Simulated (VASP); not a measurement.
Here is a VASP 6.6.1 calculation.

File INCAR:

```
PREC = Accurate ; ENCUT = 520
EDIFF = 1E-6 ; ISMEAR = 0
SIGMA = 0.05 ; LREAL = F
LASPH = T ; NELM = 60
ALGO = Normal ; ISIF = 2
LWAVE = F ; LCHARG = F
GGA = PS ; NBANDS = 20
```

File KPOINTS:

```
regular mesh
0
Gamma
  12 12 2
```

Contents of POSCAR:

```
WSe2
1.0
    3.3179375931      0.0000000000      0.0000000000
   -1.6589687966      2.8734182438      0.0000000000
    0.0000000000      0.0000000000     16.6581424200
W Se
1 2
Direct
   -0.0089697437     -0.0179394873      0.0000000000
    0.3437738601      0.6875477201      0.0997865200
    0.3437738601      0.6875477201      0.9002134800
```

Potentials or basis: VASP PAW PBE potentials, release 64 (W_sv, Se).

The run is started by

```bash
$ cat potpaw_PBE.64/W_sv/POTCAR potpaw_PBE.64/Se/POTCAR > POTCAR
$ mpirun -np 1 vasp_std > vasp.out
```

(1) Predict the band gap on the k mesh.

(2) What does it give for the largest force?

Results:

(1) 1.50 eV.

(2) 1.964 eV/Å.

Caveat: the cell differs from its parent crystal (atoms displaced along a vibrational mode); there is no dipole correction, which matters where the two faces differ; the PAW data sets were made with another functional, which shifts forces and pressure a little; spin-orbit coupling is left out, which moves the levels of the heavy elements.

The PBEsol single point behind this (3 atoms in its input) needed 13 min of wall time on one MPI rank of AMD EPYC 7R13. The host was shared, so the time is rough.
